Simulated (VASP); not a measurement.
# CaSiH6 (P1) in VASP: relaxation of cell and atoms with PBEsol

Aim: the relaxation of cell and atoms of CaSiH6 with PBEsol.

All numbers are computed with VASP 6.6.1; they aren't measurements. Logs are shortened: lines on timing, memory, paths and dates and some standing lists are left out, and cuts for length are marked.

## (1) The cell of the first run

The typed cell holds 8 atoms: a = 5.335 Å, b = 5.267 Å, c = 5.331 Å, α = 59.11°, β = 60.48°, γ = 59.45°.

## (2) Relaxation of cell and atoms, PBEsol

The input, INCAR:

```
SYSTEM = CaSiH6
ALGO     = Normal         ! electronic algorithm
EDIFF    = 1E-7           ! SCF threshold, eV
EDIFFG   = -0.01          ! ionic threshold
ENCUT    = 600            ! plane-wave cutoff, eV
GGA      = PS             ! functional
IBRION   = 2              ! ionic algorithm
ISIF     = 3              ! what is computed and relaxed
ISMEAR   = -1             ! smearing method
LASPH    = .TRUE.         ! aspherical terms in the spheres
LCHARG   = .FALSE.        ! write CHGCAR
LREAL    = .FALSE.        ! projectors in reciprocal space
LWAVE    = .FALSE.        ! write WAVECAR
NELM     = 80             ! most SCF steps
NSW      = 100            ! ionic steps
PREC     = Accurate       ! precision mode
SIGMA    = 0.05           ! smearing width, eV
```

The input, KPOINTS:

```
k-points
0
G
  4 4 4
  0 0 0
```

The input, POSCAR:

```
CaSiH6
1.0
   -0.0111853401      3.7548326646      3.7905369965
    3.7327902379      0.0644169321      3.7149347243
    3.7962699065      3.7427100610      0.0009372635
Ca Si H
1 1 6
Direct
    0.5040735369      0.4949290907      0.4691157444
    0.0024643262     -0.0151121113      0.0288342445
    0.7839201942      0.2215974228      0.2109681232
    0.2157763797      0.7863583071      0.7957029987
    0.1978086265      0.8064999909      0.1925353061
    0.7950701642      0.2156607239      0.7960371807
    0.2060685067      0.2195983780      0.7841231111
    0.7926866933      0.7880474863      0.1994743342
```

Potentials or basis: VASP PAW PBE potentials, release 64 (Ca_sv, Si, H).

Command:

```bash
$ cat potpaw_PBE.64/Ca_sv/POTCAR potpaw_PBE.64/Si/POTCAR potpaw_PBE.64/H/POTCAR > POTCAR
$ mpirun -np 1 vasp_std > vasp.out
```

OUTCAR:

```text
SYSTEM = CaSiH6
   EDIFF = 1E-7
   EDIFFG = -0.01
   ENCUT = 600
   GGA = PS
   IBRION = 2
   ISIF = 3
   ISMEAR = -1
   LASPH = .TRUE.
   LREAL = .FALSE.
   NELM = 80
   NSW = 100
   PREC = Accurate

 ion  position               nearest neighbor table
   1  0.504  0.495  0.469-   3 2.01
   2  0.002  0.985  0.029-   5 1.34   8 1.54   3 1.58   4 1.63   6 1.64   7 1.65
   3  0.784  0.222  0.211-   2 1.58   1 2.01
   4  0.216  0.786  0.796-   2 1.63
   5  0.198  0.806  0.193-   2 1.34
   6  0.795  0.216  0.796-   2 1.64
   7  0.206  0.220  0.784-   2 1.65
   8  0.793  0.788  0.199-   2 1.54

  LATTYP: Found a triclinic cell.
 ALAT       =     9.2149492218
 B/A-ratio  =     0.5785163153
 C/A-ratio  =     0.8144696176
 COS(alpha) =     0.0002511949
 COS(beta)  =     0.4156175628
 COS(gamma) =     0.8637961999

  Lattice vectors:

 A1 = (  -3.7850845664,  -7.4975427256,  -3.7914742600)
 A2 = (  -3.7962699065,  -3.7427100610,  -0.0009372635)
 A3 = (   0.0746650087,  -0.0765395357,  -7.5045344573)

Analysis of symmetry for initial positions (statically):
=====================================================================
 Subroutine PRICEL returns:
 Original cell was already a primitive cell.

 Routine SETGRP: Setting up the symmetry group for a
 triclinic supercell.

 Subroutine GETGRP returns: Found  1 space group operations
 (whereof  1 operations were pure point group operations)
 out of a pool of  2 trial point group operations.

The static configuration has the point symmetry C_1 .

Analysis of symmetry for dynamics (positions and initial velocities):
=====================================================================
 Subroutine PRICEL returns:
 Original cell was already a primitive cell.

 Routine SETGRP: Setting up the symmetry group for a
 triclinic supercell.

 Subroutine GETGRP returns: Found  1 space group operations
 (whereof  1 operations were pure point group operations)
 out of a pool of  2 trial point group operations.

The dynamic configuration has the point symmetry C_1 .

 Subroutine INISYM returns: Found  1 space group operations
 (whereof  1 operations are pure point group operations),
 and found     1 'primitive' translations

----------------------------------------------------------------------------------------

                                     Primitive cell

  volume of cell :     105.1261

  direct lattice vectors                    reciprocal lattice vectors
    -0.011185340  3.754832665  3.790536997    -0.132258920  0.134118906  0.130568990
     3.732790238  0.064416932  3.714934724     0.134917618 -0.136882404  0.135991186
     3.796269907  3.742710061  0.000937263     0.130365197  0.134988681 -0.133332488

  length of vectors
     5.335453511  5.266745913  5.330998470     0.229191108  0.235442474  0.230205519

  position of ions in fractional coordinates (direct lattice)
     0.504073537  0.494929091  0.469115744
     0.002464326  0.984887889  0.028834244
     0.783920194  0.221597423  0.210968123
     0.215776380  0.786358307  0.795702999
     0.197808626  0.806499991  0.192535306
     0.795070164  0.215660724  0.796037181
     0.206068507  0.219598378  0.784123111
     0.792686693  0.788047486  0.199474334

  ion indices of the primitive-cell ions
   primitive index   ion index
                 1           1
                 2           2
                 3           3
                 4           4
                 5           5
                 6           6
                 7           7
                 8           8

----------------------------------------------------------------------------------------

 KPOINTS: k-points

Automatic generation of k-mesh.
 Grid dimensions read from file:
 generate k-points for:    4    4    4

 Generating k-lattice:

  Cartesian coordinates                     Fractional coordinates (reciprocal lattice)
    -0.033064730  0.033529727  0.032642248     0.250000000 -0.000000000 -0.000000000
     0.033729404 -0.034220601  0.033997796     0.000000000  0.250000000 -0.000000000
     0.032591299  0.033747170 -0.033333122     0.000000000  0.000000000  0.250000000

  Length of vectors
     0.057297777  0.058860619  0.057551380

  Shift w.r.t. Gamma in fractional coordinates (k-lattice)
     0.000000000  0.000000000  0.000000000

 Subroutine IBZKPT returns following result:
 ===========================================

 Found     36 irreducible k-points:

 Following reciprocal coordinates:
            Coordinates               Weight
  0.000000  0.000000  0.000000      1.000000
  0.250000 -0.000000  0.000000      2.000000
  0.500000 -0.000000  0.000000      1.000000
  0.000000  0.250000 -0.000000      2.000000
  0.250000  0.250000 -0.000000      2.000000
  0.500000  0.250000  0.000000      2.000000
[... 16 lines left out ...]
  0.000000 -0.250000  0.250000      2.000000
  0.250000 -0.250000  0.250000      2.000000
 [... further k-points ...]
   k-points           NKPTS =     36   k-points in BZ     NKDIM =     36   number of bands    NBANDS=     15
   number of dos      NEDOS =    301   number of ions     NIONS =      8
   total plane-waves  NPLWV =  96768
   dimension x,y,z NGX =    48 NGY =   42 NGZ =   48
   dimension x,y,z NGXF=    96 NGYF=   84 NGZF=   96
   ions per type =               1   1   6
   NGX,Y,Z   is equivalent  to a cutoff of  14.96, 13.26, 14.97 a.u.
   NGXF,Y,Z  is equivalent  to a cutoff of  29.91, 26.51, 29.94 a.u.
 SYSTEM =  CaSiH6
   PREC   = accura    normal or accurate (medium, high low for compatibility)
   ISTART =      0    job   : 0-new  1-cont  2-samecut
   ICHARG =      2    charge: 1-file 2-atom 10-const
   ISPIN  =      1    spin polarized calculation?
   LNONCOLLINEAR =      F non collinear calculations
   LSORBIT =      F    spin-orbit coupling
   LASPH  =      T    aspherical Exc in radial PAW
   ENCUT  =  600.0 eV  44.10 Ry    6.64 a.u.  10.66 10.52 10.65*2*pi/ulx,y,z
   NELM   =     80;   NELMIN=  2; NELMDL= -5     # of ELM steps
   EDIFF  = 0.1E-06   stopping-criterion for ELM
   LREAL  =      F    real-space projection
   EDIFFG = -.1E-01   stopping-criterion for IOM
   NSW    =    100    number of steps for IOM
   IBRION =      2    ionic relax: 0-MD 1-quasi-New 2-CG
   NFREE  =      1    steps in history (QN), initial steepest desc. (CG)
   ISIF   =      3    stress and relaxation
   ISYM   =      2    0-nonsym 1-usesym 2-fastsym
   POTIM  = 0.5000    time-step for ionic-motion
   TEBEG  =    0.0;   TEEND  =   0.0 temperature during run
   PSTRESS=    0.0 pullay stress
   NELECT =      20.0000    total number of electrons
   NUPDOWN=      -1.0000    fix difference up-down
   EMIN   =  10.00;   EMAX   =-10.00  energy-range for DOS
   EFERMI =   0.00;   METHOD = LEGACY
   ISMEAR =    -1;   SIGMA  =   0.05  broadening in eV -4-tet -1-fermi 0-gaus
   EFERMI_NEDOS =   21; number of points for ismear=-14 and -15
   IALGO  =     38    algorithm
   IMIX   =      4    mixing-type and parameters
     AMIX     =   0.40;   BMIX     =  1.00
     AMIX_MAG =   1.60;   BMIX_MAG =  1.00
  volume/ion in A,a.u.               =      13.14        88.68
  Fermi-wavevector in a.u.,A,eV,Ry     =   0.941560  1.779290 12.062044  0.886535
  Thomas-Fermi vector in A             =   2.069083
   LORBIT       =      0    0 simple, 1 ext, 2 COOP (PROOUT), +10 PAW based schemes
   GGA     = PS    functional components
   LHFCALC =     F    Hartree Fock is set to
   AEXX    =    0.0000 exact exchange contribution
   IVDW    =     0    specifies the selected vdW correction
   LEPSILON=     F    determine dielectric tensor
   LRPA    =     F    only Hartree local field effects (RPA)
 conjugate gradient relaxation of ions
 non-spin polarized calculation
  energy-cutoff  :      600.00
  volume of cell :      105.13
 maximum number of plane-waves:      3533
 NGX is ok and might be reduce to    48

--------------------------------------- Ionic step        1  -------------------------------------------

 number of electron      20.0000000 magnetization

 Free energy of the ion-electron system (eV)
  ---------------------------------------------------
  ext. energy  EPLUGINS =         0.00000000
  ---------------------------------------------------
  free energy    TOTEN  =       -27.50590783 eV

  energy without entropy =      -27.50590783  energy(sigma->0) =      -27.50590783

------------------------ aborting loop because EDIFF is reached ----------------------------------------

  FORCE on cell =-STRESS in cart. coord.  units (eV):
  Direction    XX          YY          ZZ          XY          YZ          ZX
  --------------------------------------------------------------------------------------
  -------------------------------------------------------------------------------------
  Total        0.1750928      4.7912882      0.2877579     -0.4399270      0.3440494      0.1493895
  in kB        2.6685066     73.0217716      4.3855828     -6.7047205      5.2434945      2.2767755
  external PRESSURE =      26.6919536 kB  Pullay stress =       0.0000000 kB
[... 107 lines left out ...]
  FREE ENERGIE OF THE ION-ELECTRON SYSTEM (eV)
  ---------------------------------------------------
  free  energy   TOTEN  =       -28.0653526471 eV

  energy  without entropy=      -28.0653526470  energy(sigma->0) =      -28.06535265

[... ionic steps 4 to 26 ...]

--------------------------------------- Ionic step       27  -------------------------------------------

 number of electron      19.9999999 magnetization

------------------------ aborting loop because EDIFF is reached ----------------------------------------

  FORCE on cell =-STRESS in cart. coord.  units (eV):
  Direction    XX          YY          ZZ          XY          YZ          ZX
  --------------------------------------------------------------------------------------
  -------------------------------------------------------------------------------------
  Total        0.0020248      0.0219241      0.0586394      0.0034037      0.0020616     -0.0006047
  in kB        0.0307453      0.3328943      0.8903791      0.0516815      0.0313031     -0.0091814
  external PRESSURE =       0.4180062 kB  Pullay stress =       0.0000000 kB
[... 69 lines left out ...]
  energy  without entropy=      -28.1822527441  energy(sigma->0) =      -28.18225274

--------------------------------------- Ionic step       29  -------------------------------------------

 number of electron      20.0000000 magnetization

 Free energy of the ion-electron system (eV)
  ---------------------------------------------------
  ext. energy  EPLUGINS =         0.00000000
  ---------------------------------------------------
  free energy    TOTEN  =       -28.18228666 eV

  energy without entropy =      -28.18228666  energy(sigma->0) =      -28.18228666

 E-fermi :   0.2923     XC(G=0):  -7.2488

 val. band max:       -0.8644335016   @ k =  -0.2500   0.2500  -0.0000
 cond. band min:       1.3317372870   @ k =   0.0000   0.0000   0.0000
 fundamental gap:      2.1961707885
 Fermi energy:         0.2922689285

 k-point     1 :       0.0000    0.0000    0.0000
  band No.  band energies     occupation
      1     -40.3373      2.00000
      2     -21.4475      2.00000
      3     -21.4474      2.00000
      4     -21.4472      2.00000
      5      -9.3703      2.00000
      6      -3.8028      2.00000
      7      -3.8022      2.00000
      8      -3.7995      2.00000
      9      -1.4512      2.00000
     10      -1.4496      2.00000
     11       1.3317      0.00000
     12       3.1469      0.00000
     13       3.1483      0.00000
     14       3.1501      0.00000
     15       6.6412      0.00000
[... 397 lines left out ...]
 k-point    24 :       0.2500   -0.2500    0.2500
  band No.  band energies     occupation
      1     -40.3371      2.00000
      2     -21.4518      2.00000
      3     -21.4493      2.00000
      4     -21.4487      2.00000
      5      -9.0284      2.00000
      6      -4.6656      2.00000
      7      -4.2226      2.00000
      8      -4.1073      2.00000
      9      -1.5082      2.00000
     10      -1.0614      2.00000
     11       2.8425      0.00000
     12       3.3324      0.00000
     13       4.1316      0.00000
     14       4.2703      0.00000
     15       5.1991      0.00000

 [... further k-points ...]

------------------------ aborting loop because EDIFF is reached ----------------------------------------

  FORCE on cell =-STRESS in cart. coord.  units (eV):
  Direction    XX          YY          ZZ          XY          YZ          ZX
  --------------------------------------------------------------------------------------
  -------------------------------------------------------------------------------------
  Total        0.0081941     -0.0087797      0.0177123      0.0018993      0.0037011     -0.0024259
  in kB        0.1243011     -0.1331854      0.2686887      0.0288112      0.0561439     -0.0368007
  external PRESSURE =       0.0866015 kB  Pullay stress =       0.0000000 kB
[... 23 lines left out ...]
  FREE ENERGIE OF THE ION-ELECTRON SYSTEM (eV)
  ---------------------------------------------------
  free  energy   TOTEN  =       -28.1822866573 eV

  energy  without entropy=      -28.1822866572  energy(sigma->0) =      -28.18228666

 reached required accuracy - stopping structural energy minimisation
```

It took 11 min on 1 thread of Intel Xeon 6975P-C (Granite Rapids), shared host; peak memory 0.35 GiB.

Results:

```yaml
Free_energy: -28.1823 eV
Relaxed_volume: 13.20 Å³/atom
Relaxed_cell: a = 5.305 Å, b = 5.306 Å, c = 5.306 Å, α = 60.00°, β = 59.99°, γ = 60.02°
Space_group_after_relaxing_to_0.1_Å: Fm-3m (No. 225)
Energy_gained_by_relaxing: 84.5 meV/atom
Ionic_steps: 29
Pressure_after_relaxing: 0.0 GPa
Largest_force_after_relaxing: 0.008 eV/Å
Band_gap_on_the_k_mesh: 2.20 eV (least direct gap 2.78 eV)
```

Forces on the atoms (eV/Å):
```
Ca   0.001  0.002 -0.001
Si   0.000 -0.004  0.000
H    0.002  0.001 -0.005
H   -0.003  0.004  0.004
H    0.001 -0.006  0.000
H    0.000  0.005  0.002
H    0.005  0.001 -0.005
H   -0.006 -0.002  0.005
```

Step by step:
| step | energy change (eV) | largest force (eV/Å) | pressure (GPa) | volume (Å³) |
| --- | --- | --- | --- | --- |
| 1 | 0.0000 | 5.7341 | 2.67 | 105.13 |
| 2 | -0.2110 | 3.9079 | 0.07 | 108.46 |
| 3 | -0.5594 | 1.0490 | 0.20 | 106.74 |
| 4 | -0.5596 | 1.0252 | 0.22 | 106.70 |
| 5 | -0.6349 | 0.4904 | -0.34 | 107.10 |
| 6 | -0.6408 | 0.4375 | -0.49 | 107.25 |
| 7 | -0.6612 | 0.2128 | -0.35 | 106.73 |
| 8 | -0.6645 | 0.1534 | -0.23 | 106.43 |
| 9 | -0.6687 | 0.1179 | -0.08 | 105.99 |
| 10 | -0.6699 | 0.1873 | 0.06 | 105.60 |
| 11 | -0.6729 | 0.0762 | 0.08 | 105.41 |
| 12 | -0.6734 | 0.0949 | 0.09 | 105.27 |
| 13 | -0.6749 | 0.0383 | 0.06 | 105.31 |
| 14 | -0.6749 | 0.0619 | 0.05 | 105.32 |
| 15 | -0.6754 | 0.0228 | 0.06 | 105.44 |
| 16 | -0.6754 | 0.0374 | 0.06 | 105.46 |
| 17 | -0.6757 | 0.0156 | 0.01 | 105.64 |
| 18 | -0.6757 | 0.0269 | -0.01 | 105.72 |
| 19 | -0.6758 | 0.0191 | -0.04 | 105.78 |
| 20 | -0.6758 | 0.0218 | -0.04 | 105.78 |
| 21 | -0.6759 | 0.0131 | -0.03 | 105.74 |
| 22 | -0.6760 | 0.0427 | 0.01 | 105.62 |
| 23 | -0.6761 | 0.0389 | 0.02 | 105.60 |
| 24 | -0.6762 | 0.0276 | 0.03 | 105.55 |
| 25 | -0.6762 | 0.0479 | 0.07 | 105.45 |
| 26 | -0.6762 | 0.0317 | 0.05 | 105.49 |
| 27 | -0.6763 | 0.0160 | 0.04 | 105.52 |
| 28 | -0.6763 | 0.0193 | 0.02 | 105.58 |
| 29 | -0.6764 | 0.0080 | 0.01 | 105.62 |

Final structure:
```yaml
crystal:
  lattice:
    - [-0.00003, 3.75266, 3.75018]
    - [3.75283, -0.00027, 3.75125]
    - [3.75136, 3.75210, 0.00010]
  atoms:
    - { symbol: Ca, position: [0.49973, 0.50226, 0.49702] }
    - { symbol: Si, position: [0.99977, 0.00218, 0.99713] }
    - { symbol: H, position: [0.78448, 0.21148, 0.21114] }
    - { symbol: H, position: [0.21481, 0.79317, 0.78285] }
    - { symbol: H, position: [0.21014, 0.79017, 0.21023] }
    - { symbol: H, position: [0.78937, 0.21402, 0.78400] }
    - { symbol: H, position: [0.20944, 0.21606, 0.78908] }
    - { symbol: H, position: [0.79013, 0.78825, 0.20534] }
```

Caveat: the PAW data sets were made with another functional, which shifts forces and pressure a little. A k mesh can miss the band edges.
